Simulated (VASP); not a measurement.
Runs of VASP 6.6.1 on Zr2Si. The structure is that of space group F-43m (No. 216), or close to it. The cells are those of the table. The cell was generated, and may not be a known phase.

```csv
task,spin,cell,k mesh,cutoff (eV),gap on the mesh (eV),pressure (GPa),moment (μB)
single point,off,"a = 4.226 Å, angles 60.0°, 3 atoms",6 × 6 × 6,520,none,31.1,-
single point,collinear,"a = 4.684 Å, angles 60.0°, 3 atoms",12 × 12 × 12,520,none,0.0,(a)
relaxation of cell and atoms,off,"relaxed from a = 4.226 Å, angles 60.0°, 3 atoms",6 × 6 × 6,600,none,0.1,-
single point,collinear,"a = 4.614 Å, angles 60.0°, 3 atoms",4 × 4 × 4,520,none,3.5,3.18
single point,off,"a = 4.614 Å, angles 60.0°, 3 atoms",6 × 6 × 6,520,none,0.0,-
```

Alike in all rows: level PBE; potentials or basis VASP PAW PBE potentials, release 64 (Zr_sv, Si); smearing gaussian 0.1 eV.

**Question.** Estimate the missing entries.

**Answer.** (a) 3.27.

Caveats: some runs use coarse meshes; the cell stands under pressure (at least some runs).

A k mesh can miss the band edges, and the runs leave out spin-orbit coupling on Zr.

A gap of «none» marks levels without a gap at the run's occupations.

Wall times with 3 atoms in the input: PBE single point (4 runs), 24 s to 6.4 min each; PBE cell relaxation, 2.4 min. They ran on one MPI rank of Intel Xeon 8259CL. Launch command: `mpirun -np 1 vasp_std > vasp.out`. This isn't a like-for-like benchmark. The hosts were shared with other jobs, which can slow a run.
